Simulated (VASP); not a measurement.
A run of VASP 6.6.1:

File INCAR:

```
PREC     = Accurate       # precision mode
ENCUT    = 520            # plane-wave cutoff, eV
EDIFF    = 1E-6           # SCF threshold, eV
ISMEAR   = 0              # smearing method
SIGMA    = 0.1            # smearing width, eV
LREAL    = Auto         
LASPH    = T              # aspherical terms in the spheres
NELM     = 60             # most SCF steps
ALGO     = Normal         # electronic algorithm
ISIF     = 2              # what is computed and relaxed
LWAVE    = F              # write WAVECAR
LCHARG   = F              # write CHGCAR
LDIPOL   = T            
IDIPOL   = 3            
DIPOL    = 0.5 0.5 0.321
NBANDS   = 46             # bands
```

The input KPOINTS:

```
regular mesh
0
Gamma
  6 4 1
```

The input POSCAR:

```
Be24Cl
1.0
    4.4524297778      0.0000000000      0.0000000000
    0.0000000000      7.0331519559      0.0000000000
    0.0000000000      0.0000000000     19.7998741415
Be Cl
24 1
Direct
    0.0000000000      0.3750000000      0.2020214862
    0.0000000000      0.8750000000      0.2020214862
    0.5000000000      0.3750000000      0.2020214862
    0.5000000000      0.8750000000      0.2020214862
    0.2500000000      0.1250000000      0.2344789088
    0.2500000000      0.6250000000      0.2344789088
    0.7500000000      0.1250000000      0.2344789088
    0.7500000000      0.6250000000      0.2344789088
    0.2500000000      0.3750000000      0.2993937541
    0.2500000000      0.8750000000      0.2993937541
    0.7500000000      0.3750000000      0.2993937541
    0.7500000000      0.8750000000      0.2993937541
    0.0000000000      0.1250000000      0.3261495625
    0.0000000000      0.6250000000      0.3261495625
    0.5000000000      0.1250000000      0.3261495625
    0.5000000000      0.6250000000      0.3261495625
    0.0000000000      0.3750000000      0.3969669015
    0.0000000000      0.8750000000      0.3969669015
    0.5000000000      0.3750000000      0.3969669015
    0.5000000000      0.8750000000      0.3969669015
    0.2500000000      0.1250000000      0.4191882273
    0.2500000000      0.6250000000      0.4191882273
    0.7500000000      0.1250000000      0.4191882273
    0.7500000000      0.6250000000      0.4191882273
    0.4166666667      0.2500000000      0.5042628639
```

Potentials or basis: VASP PAW LDA potentials, release 64 (Be, Cl).

Command:

```console
$ cat potpaw_LDA.64/Be/POTCAR potpaw_LDA.64/Cl/POTCAR > POTCAR
$ mpirun -np 1 vasp_std > vasp.out
```

Hardware: 1 thread of Intel(R) Xeon(R) 6975P-C (Granite Rapids), with other jobs on the host.

Problem. Estimate the wall time of this run.

Solution. It took 27 min on 1 thread of Intel(R) Xeon(R) 6975P-C (Granite Rapids), on a shared host, peak memory 0.61 GiB. Counts: scf iterations 28, k points 14.
